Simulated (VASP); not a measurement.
Write the native input for VASP 6.6.1 that does the following.

* Task: single point
* Functional: PBE
* Potentials or basis: VASP PAW PBE potentials, release 64 (Cr_pv, Re)
* Cutoff: 520 eV
* k mesh: 6 × 6 × 6
* Occupations: gaussian, width 0.1 eV
* Spin: no spin polarisation
* Dipole correction: no
* Further INCAR settings: ALGO = Fast; EDIFF = 1e-06; NBANDS = 27

The structure of CrRe lies in POSCAR:

```
CrRe
1.0
    0.0000000000      2.9990421543      2.9990421543
    2.9990421543      0.0000000000      2.9990421543
    2.9990421543      2.9990421543      0.0000000000
Cr Re
2 2
Direct
    0.5000000000      0.5000000000      0.5000000000
    0.7500000000      0.7500000000      0.7500000000
    0.0000000000      0.0000000000      0.0000000000
    0.2500000000      0.2500000000      0.2500000000
```

One way to write it, as run:

INCAR

```
PREC = Accurate
ENCUT = 520
EDIFF = 1E-6
ISMEAR = 0
SIGMA = 0.1
LREAL = F
LASPH = T
NELM = 60
ALGO = Fast
ISIF = 2
LWAVE = F
LCHARG = F
GGA = PE
NBANDS = 27
```

KPOINTS

```
Automatic mesh
0
Gamma
  6 6 6
```

Potentials or basis: VASP PAW PBE potentials, release 64 (Cr_pv, Re).

Command:

```bash
$ cat potpaw_PBE.64/Cr_pv/POTCAR potpaw_PBE.64/Re/POTCAR > POTCAR
$ mpirun -np 1 vasp_std > vasp.out
```

It gave:

```json
{
  "Pressure": "-0.5 GPa",
  "Band gap on the k mesh": "zero (bands 19 and 20 overlap by 1.03 eV)"
}
```

Caveat: spin-orbit coupling is left out, which moves the levels of the heavy elements; the run has no spin polarisation.

Run time: 110 s on 1 thread of Intel Xeon 8259CL (shared host), peak memory 0.18 GiB.
